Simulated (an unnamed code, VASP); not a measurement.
**Two plane-wave programs on SiO2**

```xyz
9
Lattice="4.9007 0.0000 0.0000 -2.4504 4.2441 0.0000 0.0000 0.0000 5.8081" Properties=species:S:1:pos:R:3 pbc="T T T"
Si    2.4504    0.0000    0.0000
Si    1.2252    2.1221    1.9360
Si   -1.2252    2.1221    3.8720
O     1.5287    0.8826    0.9680
O     0.0000    1.7652    2.9040
O     3.3720    0.8826    4.8401
O     0.9216    3.3615    0.9680
O     2.4504    2.4789    2.9040
O    -0.9216    3.3615    4.8401
```

Change from the starting cell: strain -0.040 along x and y, +0.040 along z, atoms carried along.

Alike in both runs: task single point; functional PBE; k mesh 6 × 6 × 4; occupations gaussian, width 0.05 eV; no spin polarisation.

|  | VASP | unnamed code |
| --- | --- | --- |
| version | VASP 6.6.1 | unnamed code |
| potentials or method | VASP PAW PBE potentials, release 64 (Si, O) | scalar-relativistic, plane waves, PAW |
| plane-wave cutoff (eV) | 520 | 420 |
| valence electrons in the cell | 48 | 48 |

|  | VASP | unnamed code | unnamed code less VASP |
| --- | --- | --- | --- |
| gap on the k mesh at the Fermi level (eV) | 5.63 | 5.63 | -0.001 |
| least direct gap on the mesh (eV) | 5.70 | 5.69 | -0.002 |
| pressure (GPa) | 7.5 | 7.4 | -0.12 |
| traceless stress, the component that is largest in VASP (GPa) | -3.75 | -3.80 | -0.046 |
| rms of the force components (eV/Å) | 0.185 | 0.190 | +0.0052 |

Atom by atom the forces differ by 0.005 eV/Å (rms over components).

How long it took:

|  | VASP | unnamed code |
| --- | --- | --- |
| wall time | not given | 2.5 s |
| run on | 1 core | 2 threads |
| processor | Intel Xeon 6975P-C (Granite Rapids) | Intel Xeon at 2.6 GHz (Ice Lake) |
| launch command | `mpirun -np 1 vasp_std > vasp.out` | `dft run input.yaml --threads 2 --pin off --max-ram 5120MiB --backend cpu --events-out ev --progress --plain --runs-dir out` |

Each run was timed once on a host shared with other jobs, which can slow it. A time includes anything else that the run computed. The unnamed code was a development build. These times show the scale of the cost.
